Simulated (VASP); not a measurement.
# HBr (Cmc2_1) in VASP: further runs, part 2 of 3

VASP 6.6.1. The steps go on from the part before.

## Step 3: Relaxation of cell and atoms, PBEsol

This run uses another cell than the first one, of 23.36 Å³/atom.

The input, INCAR:

```
SYSTEM = HBr
PREC     = Accurate       ! precision mode
ENCUT    = 500            ! plane-wave cutoff, eV
EDIFF    = 1E-7           ! SCF threshold, eV
ISMEAR   = 0              ! smearing method
SIGMA    = 0.1            ! smearing width, eV
LREAL    = .FALSE.        ! projectors in reciprocal space
LASPH    = .TRUE.         ! aspherical terms in the spheres
NELM     = 120            ! most SCF steps
ALGO     = Normal         ! electronic algorithm
ISIF     = 3              ! what is computed and relaxed
LWAVE    = .FALSE.        ! write WAVECAR
LCHARG   = .FALSE.        ! write CHGCAR
GGA      = PS             ! functional
IBRION   = 2              ! ionic algorithm
NSW      = 100            ! ionic steps
EDIFFG   = -0.05          ! ionic threshold
GGA_COMPAT= .FALSE.      
NELMIN   = 4
```

The input, KPOINTS:

```
regular mesh
0
G
  6 6 4
  0 0 0
```

The input, POSCAR:

```
HBr
1.0
    3.0600000000     -2.7200000000      0.0000000000
    3.0600000000      2.7200000000      0.0000000000
    0.0000000000      0.0000000000      5.6140000000
H Br
2 2
Direct
    0.9250000000      0.0750000000      0.8210000000
    0.0750000000      0.9250000000      0.3210000000
    0.7500000000      0.2500000000      0.0000000000
    0.2500000000      0.7500000000      0.5000000000
```

Potentials or basis: VASP PAW PBE potentials, release 64 (H, Br).

Command:

```sh
$ cat potpaw_PBE.64/H/POTCAR potpaw_PBE.64/Br/POTCAR > POTCAR
$ mpirun -np 1 vasp_std > vasp.out
```

OUTCAR:

```text
SYSTEM = HBr
   PREC = Accurate
   ENCUT = 500
   EDIFF = 1E-7
   ISMEAR = 0
   LREAL = .FALSE.
   LASPH = .TRUE.
   NELM = 120
   ISIF = 3
   GGA = PS
   IBRION = 2
   NSW = 100
   EDIFFG = -0.05
   NELMIN = 4

 ion  position               nearest neighbor table
   1  0.925  0.075  0.821-   3 1.38
   2  0.075  0.925  0.321-   4 1.38
   3  0.750  0.250  0.000-   1 1.38
   4  0.250  0.750  0.500-   2 1.38

  LATTYP: Found a base centered orthorhombic cell.
 ALAT       =     5.4400000000
 B/A-ratio  =     1.1250000000
 C/A-ratio  =     1.0319852941

  Lattice vectors:

 A1 = (  -3.0600000000,  -2.7200000000,   0.0000000000)
 A2 = (   3.0600000000,  -2.7200000000,   0.0000000000)
 A3 = (   0.0000000000,   0.0000000000,   5.6140000000)

Analysis of symmetry for initial positions (statically):
=====================================================================
 Subroutine PRICEL returns:
 Original cell was already a primitive cell.

 Routine SETGRP: Setting up the symmetry group for a
 base centered orthorhombic supercell.

 Subroutine GETGRP returns: Found  4 space group operations
 (whereof  2 operations were pure point group operations)
 out of a pool of  8 trial point group operations.

The static configuration has the point symmetry C_1h.
 The point group associated with its full space group is C_2v.

Analysis of symmetry for dynamics (positions and initial velocities):
=====================================================================
 Subroutine PRICEL returns:
 Original cell was already a primitive cell.

 Routine SETGRP: Setting up the symmetry group for a
 base centered orthorhombic supercell.

 Subroutine GETGRP returns: Found  4 space group operations
 (whereof  2 operations were pure point group operations)
 out of a pool of  8 trial point group operations.

The dynamic configuration has the point symmetry C_1h.
 The point group associated with its full space group is C_2v.

 Subroutine INISYM returns: Found  4 space group operations
 (whereof  2 operations are pure point group operations),
 and found     1 'primitive' translations

----------------------------------------------------------------------------------------

                                     Primitive cell

  volume of cell :      93.4529

  direct lattice vectors                    reciprocal lattice vectors
     3.060000000 -2.720000000  0.000000000     0.163398693 -0.183823529  0.000000000
     3.060000000  2.720000000  0.000000000     0.163398693  0.183823529  0.000000000
     0.000000000  0.000000000  5.614000000     0.000000000  0.000000000  0.178126113

  length of vectors
     4.094142157  4.094142157  5.614000000     0.245947602  0.245947602  0.178126113

  position of ions in fractional coordinates (direct lattice)
     0.925000000  0.075000000  0.821000000
     0.075000000  0.925000000  0.321000000
     0.750000000  0.250000000  0.000000000
     0.250000000  0.750000000  0.500000000

  ion indices of the primitive-cell ions
   primitive index   ion index
                 1           1
                 2           2
                 3           3
                 4           4

[... 74 lines left out ...]
   NSW    =    100    number of steps for IOM
   IBRION =      2    ionic relax: 0-MD 1-quasi-New 2-CG
   NFREE  =      1    steps in history (QN), initial steepest desc. (CG)
   ISIF   =      3    stress and relaxation
   ISYM   =      2    0-nonsym 1-usesym 2-fastsym
   POTIM  = 0.5000    time-step for ionic-motion
   TEBEG  =    0.0;   TEEND  =   0.0 temperature during run
   PSTRESS=    0.0 pullay stress
   NELECT =      16.0000    total number of electrons
   NUPDOWN=      -1.0000    fix difference up-down
   EMIN   =  10.00;   EMAX   =-10.00  energy-range for DOS
   EFERMI =   0.00;   METHOD = LEGACY
   ISMEAR =     0;   SIGMA  =   0.10  broadening in eV -4-tet -1-fermi 0-gaus
   EFERMI_NEDOS =   21; number of points for ismear=-14 and -15
   IALGO  =     38    algorithm
   IMIX   =      4    mixing-type and parameters
     AMIX     =   0.40;   BMIX     =  1.00
     AMIX_MAG =   1.60;   BMIX_MAG =  1.00
  volume/ion in A,a.u.               =      23.36       157.66
  Fermi-wavevector in a.u.,A,eV,Ry     =   0.909042  1.717840 11.243273  0.826357
  Thomas-Fermi vector in A             =   2.033040
   LORBIT       =      0    0 simple, 1 ext, 2 COOP (PROOUT), +10 PAW based schemes
   GGA     = PS    functional components
   LHFCALC =     F    Hartree Fock is set to
   AEXX    =    0.0000 exact exchange contribution
   IVDW    =     0    specifies the selected vdW correction
   LEPSILON=     F    determine dielectric tensor
   LRPA    =     F    only Hartree local field effects (RPA)
 conjugate gradient relaxation of ions
 non-spin polarized calculation
 Gauss-broadening in eV      SIGMA  =   0.10
  energy-cutoff  :      500.00
  volume of cell :       93.45
 maximum number of plane-waves:      2394
 NGX is ok and might be reduce to    30
   NGX = 15   NGY = 15   NGZ = 21

--------------------------------------- Ionic step        1  -------------------------------------------

 number of electron      15.9999996 magnetization

 Free energy of the ion-electron system (eV)
  ---------------------------------------------------
  ext. energy  EPLUGINS =         0.00000000
  ---------------------------------------------------
  free energy    TOTEN  =       -11.08976218 eV

  energy without entropy =      -11.08976218  energy(sigma->0) =      -11.08976218

------------------------ aborting loop because EDIFF is reached ----------------------------------------

  FORCE on cell =-STRESS in cart. coord.  units (eV):
  Direction    XX          YY          ZZ          XY          YZ          ZX
  --------------------------------------------------------------------------------------
  -------------------------------------------------------------------------------------
  Total        0.0968779      2.1868071      2.3911822      0.0000000      0.0000000      0.0000000
  in kB        1.6608957     37.4911118     40.9949651      0.0000000      0.0000000      0.0000000
  external PRESSURE =      26.7156575 kB  Pullay stress =       0.0000000 kB
[... 95 lines left out ...]
  FREE ENERGIE OF THE ION-ELECTRON SYSTEM (eV)
  ---------------------------------------------------
  free  energy   TOTEN  =       -11.2097131017 eV

  energy  without entropy=      -11.2097131017  energy(sigma->0) =      -11.20971310

[... ionic steps 4 to 20 ...]

--------------------------------------- Ionic step       21  -------------------------------------------

 number of electron      16.0000002 magnetization

------------------------ aborting loop because EDIFF is reached ----------------------------------------
[... 71 lines left out ...]
--------------------------------------- Ionic step       23  -------------------------------------------

 number of electron      16.0000004 magnetization

 Free energy of the ion-electron system (eV)
  ---------------------------------------------------
  ext. energy  EPLUGINS =         0.00000000
  ---------------------------------------------------
  free energy    TOTEN  =       -11.27796895 eV

  energy without entropy =      -11.27796895  energy(sigma->0) =      -11.27796895

 E-fermi :  -1.0951     XC(G=0):  -7.6837

 val. band max:       -1.5764002461   @ k =   0.0000   0.0000   0.0000
 cond. band min:       3.1259158444   @ k =   0.0000   0.0000   0.0000
 fundamental gap:      4.7023160905
 Fermi energy:        -1.0951186360

 k-point     1 :       0.0000    0.0000    0.0000
  band No.  band energies     occupation
      1     -15.8958      2.00000
      2     -14.8563      2.00000
      3      -6.6214      2.00000
      4      -5.4420      2.00000
      5      -1.9720      2.00000
      6      -1.9704      2.00000
      7      -1.9112      2.00000
      8      -1.5764      2.00000
      9       3.1259      0.00000
     10       3.8310      0.00000
     11       5.0286      0.00000
     12       6.4013      0.00000
[... 331 lines left out ...]
 k-point    24 :       0.5000    0.3333    0.2500
  band No.  band energies     occupation
      1     -15.4928      2.00000
      2     -15.0031      2.00000
      3      -6.2561      2.00000
      4      -5.8343      2.00000
      5      -3.4111      2.00000
      6      -2.8022      2.00000
      7      -2.3299      2.00000
      8      -2.1561      2.00000
      9       3.6615      0.00000
     10       5.0959      0.00000
     11       6.0509      0.00000
     12       7.0460      0.00000

 [... further k-points ...]

------------------------ aborting loop because EDIFF is reached ----------------------------------------

  FORCE on cell =-STRESS in cart. coord.  units (eV):
  Direction    XX          YY          ZZ          XY          YZ          ZX
  --------------------------------------------------------------------------------------
  -------------------------------------------------------------------------------------
  Total        0.1040696      0.1913823      0.1434313      0.0000000      0.0000000      0.0000000
  in kB        1.9640369      3.6118306      2.7068834      0.0000000      0.0000000      0.0000000
  external PRESSURE =       2.7609170 kB  Pullay stress =       0.0000000 kB
[... 19 lines left out ...]
  FREE ENERGIE OF THE ION-ELECTRON SYSTEM (eV)
  ---------------------------------------------------
  free  energy   TOTEN  =       -11.2779689474 eV

  energy  without entropy=      -11.2779689474  energy(sigma->0) =      -11.27796895

 reached required accuracy - stopping structural energy minimisation
```

It took 8.5 min on 1 thread of Intel Xeon (Emerald Rapids), shared host; peak memory 0.21 GiB.

Results:

| Item | Value |
| --- | --- |
| Free energy | -11.2780 eV |
| Relaxed volume | 21.22 Å³/atom |
| Relaxed cell | a = 4.098 Å, b = 4.098 Å, c = 5.177 Å, α = 90.00°, β = 90.00°, γ = 77.59° |
| Space group after relaxing (to 0.1 Å) | Cmc2_1 (No. 36) |
| Energy gained by relaxing | 47.1 meV/atom |
| Ionic steps | 23 |
| Pressure after relaxing | 0.3 GPa |
| Largest force after relaxing | 0.041 eV/Å |
| Band gap on the k mesh | 4.70 eV |

Forces on the atoms (eV/Å):
```
H    0.000 -0.029  0.030
H    0.000  0.029  0.030
Br   0.000  0.023 -0.030
Br   0.000 -0.023 -0.030
```

Stress tensor (GPa, compression positive):
```
0.20 0.00 0.00
0.00 0.36 0.00
0.00 0.00 0.27
```

The path:
```csv
step,energy change (eV),largest force (eV/Å),pressure (GPa),volume (Å³)
1,0.0000,1.8291,2.67,93.45
2,0.2181,2.0627,-4.53,98.80
3,-0.1200,0.1295,-0.54,95.23
4,-0.1202,0.1075,-0.44,95.16
5,-0.1202,0.1340,-0.38,95.13
6,-0.1256,0.1435,-0.35,94.46
7,-0.1409,0.1797,-0.20,92.44
8,-0.1642,0.2833,0.28,88.46
9,-0.1455,0.7338,2.34,80.71
10,-0.1688,0.4084,0.83,85.99
11,-0.1718,0.3550,0.74,85.79
12,-0.1784,0.2102,0.49,85.19
13,-0.1824,0.0817,0.08,83.99
14,-0.1825,0.0587,0.12,84.11
15,-0.1825,0.0522,0.13,84.15
16,-0.1827,0.0520,0.14,84.16
17,-0.1833,0.0517,0.16,84.18
18,-0.1844,0.0524,0.21,84.23
19,-0.1860,0.0591,0.31,84.32
20,-0.1866,0.1122,0.55,84.48
21,-0.1868,0.0837,0.47,84.43
22,-0.1872,0.0668,0.42,84.55
23,-0.1882,0.0415,0.28,84.90
```

Final structure:
```
H Br
1.0
     3.19383   -2.56738    0.00000
     3.19383    2.56738    0.00000
     0.00000    0.00000    5.17669
H Br
2 2
Direct
  0.95369 0.04631 0.80265
  0.04631 0.95369 0.30265
  0.75746 0.24254 0.01835
  0.24254 0.75746 0.51835
```

Levels at points of the mesh, in eV from the valence-band top:
```
           k point  band 4  band 5  band 6  band 7  band 8  band 9  band 10  band 11  band 12
(0.00, 0.00, 0.00)   -3.87   -0.40   -0.39   -0.33    0.00    4.70     5.41     6.61     7.98
(0.50, 0.00, 0.00)   -3.86   -1.73   -1.28   -0.57   -0.50    6.73     7.31     8.72     8.74
(0.50, 0.50, 0.00)   -4.37   -2.18   -0.84   -0.64   -0.43    4.96     5.16     6.55     7.84
(0.00, 0.00, 0.50)   -4.22   -1.07   -1.07   -0.19   -0.19    7.18     7.18     7.70     7.70
(0.50, 0.00, 0.50)   -4.76   -0.82   -0.82   -0.24   -0.24    5.49     5.49     7.93     7.93
(0.50, 0.50, 0.50)   -4.39   -1.42   -1.42   -1.28   -1.28    6.81     6.81     8.68     8.68
```

Caveat: this functional lacks dispersion, which holds the molecules together, so the pressure and a relaxed volume are unreliable; the PAW data sets were made with another functional, which shifts forces and pressure a little; the relaxation stopped at a loose force limit of 0.05 eV/Å, so its end isn't a converged minimum. A k mesh can miss the band edges.

## Step 4: Relaxation of shape and atoms at fixed volume, PBEsol (21.38 Å³/atom)

The input, INCAR:

```
ALGO = Normal
EDIFF = 1E-7
EDIFFG = -0.01
ENCUT = 500
GGA = PS
GGA_COMPAT = F
IBRION = 2
ISIF = 4
ISMEAR = 0
LASPH = T
LCHARG = F
LREAL = F
LWAVE = F
NELM = 120
NELMIN = 4
NSW = 50
PREC = Accurate
SIGMA = 0.02
```

The input, KPOINTS:

```
k-points
0
Gamma
  6 6 4
```

The input, POSCAR:

```
HBr
1.0
    3.2063430858     -2.6019509470      0.0000000000
    3.2063430858      2.6019509470      0.0000000000
    0.0000000000      0.0000000000      5.1253077520
H Br
2 2
Direct
    0.9602090287      0.0397909713      0.8074085450
    0.0397909713      0.9602090287      0.3074085450
    0.7604025184      0.2395974816      0.0135914550
    0.2395974816      0.7604025184      0.5135914550
```

Command:

```sh
$ cat potpaw_PBE.64/H/POTCAR potpaw_PBE.64/Br/POTCAR > POTCAR
$ mpirun -np 1 vasp_std > vasp.out
```

It took 58 s on 1 thread of Intel Xeon 8481C, shared host; peak memory 0.2 GiB.

The run converged. Its results:

```yaml
Free_energy: -11.2800 eV
Energy_gained_by_relaxing: 1.8 meV/atom
Ionic_steps: 3
Pressure_after_relaxing: 0.2 GPa
Largest_force_after_relaxing: 0.006 eV/Å
Band_gap_on_the_k_mesh: 4.71 eV
```

Forces in eV/Å, atoms in the order of the input:
```
H    0.000  0.001  0.004
H    0.000 -0.001  0.004
Br   0.000  0.004 -0.004
Br   0.000 -0.004 -0.004
```

Step by step:
```
step  energy change (eV)  largest force (eV/Å)  pressure (GPa)  volume (Å³)
   1              0.0000                0.3580            1.02        85.52
   2             -0.0050                0.1892           -0.24        85.52
   3             -0.0073                0.0056            0.20        85.52
```

Final structure:
```yaml
crystal:
  lattice:
    - [3.19520, -2.60606, 0.00000]
    - [3.19520, 2.60606, 0.00000]
    - [0.00000, 0.00000, 5.13508]
  atoms:
    - { symbol: H, position: [0.96135, 0.03865, 0.80623] }
    - { symbol: H, position: [0.03865, 0.96135, 0.30623] }
    - { symbol: Br, position: [0.75865, 0.24135, 0.01477] }
    - { symbol: Br, position: [0.24135, 0.75865, 0.51477] }
```

Levels at points of the mesh, in eV from the valence-band top:
| k point | band 5 | band 6 | band 7 | band 8 | band 9 | band 10 | band 11 | band 12 |
| --- | --- | --- | --- | --- | --- | --- | --- | --- |
| (0.00, 0.00, 0.00) | -0.44 | -0.40 | -0.35 | 0.00 | 4.71 | 5.48 | 6.55 | 7.89 |
| (0.50, 0.00, 0.00) | -1.70 | -1.22 | -0.58 | -0.52 | 6.68 | 7.33 | 8.69 | 8.75 |
| (0.50, 0.50, 0.00) | -2.16 | -0.80 | -0.67 | -0.38 | 4.97 | 5.18 | 6.58 | 7.95 |
| (0.00, 0.00, 0.50) | -1.08 | -1.08 | -0.21 | -0.21 | 7.13 | 7.13 | 7.80 | 7.80 |
| (0.50, 0.00, 0.50) | -0.82 | -0.82 | -0.25 | -0.25 | 5.50 | 5.50 | 7.95 | 7.95 |
| (0.50, 0.50, 0.50) | -1.39 | -1.39 | -1.25 | -1.25 | 6.78 | 6.78 | 8.79 | 8.79 |

Caveat: this functional lacks dispersion, which holds the molecules together, so the pressure and a relaxed volume are unreliable; the PAW data sets were made with another functional, which shifts forces and pressure a little.

## Step 5: Single point, PBEsol (22.06 Å³/atom)

This run uses another cell than the first one, of 22.06 Å³/atom.

The input, INCAR:

```
SYSTEM = HBr
  PREC = Accurate
  ENCUT = 500
  EDIFF = 1E-6
  ISMEAR = 0
  SIGMA = 0.02
  LREAL = .False.
  LASPH = .True.
  NELM = 120
  ALGO = Normal
  ISIF = 2
  LWAVE = .False.
  LCHARG = .True.
  GGA = PS
  LELF = .True.
  LVHAR = .True.
  NBANDS = 16
  GGA_COMPAT = .False.
```

The input, KPOINTS:

```
regular mesh
0
Gamma
  6 6 4
  0 0 0
```

The input, POSCAR:

```
HBr
1.0
    3.2400965461     -2.6293419172      0.0000000000
    3.2400965461      2.6293419172      0.0000000000
    0.0000000000      0.0000000000      5.1792623249
H Br
2 2
Direct
    0.9602090287      0.0397909713      0.8074085450
    0.0397909713      0.9602090287      0.3074085450
    0.7604025184      0.2395974816      0.0135914550
    0.2395974816      0.7604025184      0.5135914550
```

Command:

```sh
$ cat potpaw_PBE.64/H/POTCAR potpaw_PBE.64/Br/POTCAR > POTCAR
$ mpirun -np 1 vasp_std > vasp.out
```

Wall time 91 s (1 thread of Intel Xeon 8481C, shared host); peak memory 0.2 GiB.

It converged, with:

```
Free energy            : -11.2830 eV
Pressure               : 0.1 GPa
Largest force          : 0.024 eV/Å
Band gap on the k mesh : 4.73 eV
```

Forces on the atoms (eV/Å):
```
H    0.000 -0.017 -0.017
H    0.000  0.017 -0.017
Br   0.000  0.017  0.017
Br   0.000 -0.017  0.017
```

Levels at points of the mesh, in eV from the valence-band top:
```
           k point  band 5  band 6  band 7  band 8  band 9  band 10  band 11  band 12
(0.00, 0.00, 0.00)   -0.39   -0.38   -0.34    0.00    4.73     5.58     6.66     7.99
(0.50, 0.00, 0.00)   -1.58   -1.13   -0.52   -0.49    6.71     7.29     8.72     8.73
(0.50, 0.50, 0.00)   -2.01   -0.76   -0.62   -0.33    5.10     5.26     6.69     8.04
(0.00, 0.00, 0.50)   -1.00   -1.00   -0.18   -0.18    7.10     7.10     7.79     7.79
(0.50, 0.00, 0.50)   -0.77   -0.77   -0.23   -0.23    5.58     5.58     8.00     8.00
(0.50, 0.50, 0.50)   -1.28   -1.28   -1.16   -1.16    6.78     6.78     8.81     8.81
```

Caveat: this functional lacks dispersion, which holds the molecules together, so the pressure and a relaxed volume are unreliable; the PAW data sets were made with another functional, which shifts forces and pressure a little.

(Continued in part 3 of 3.)
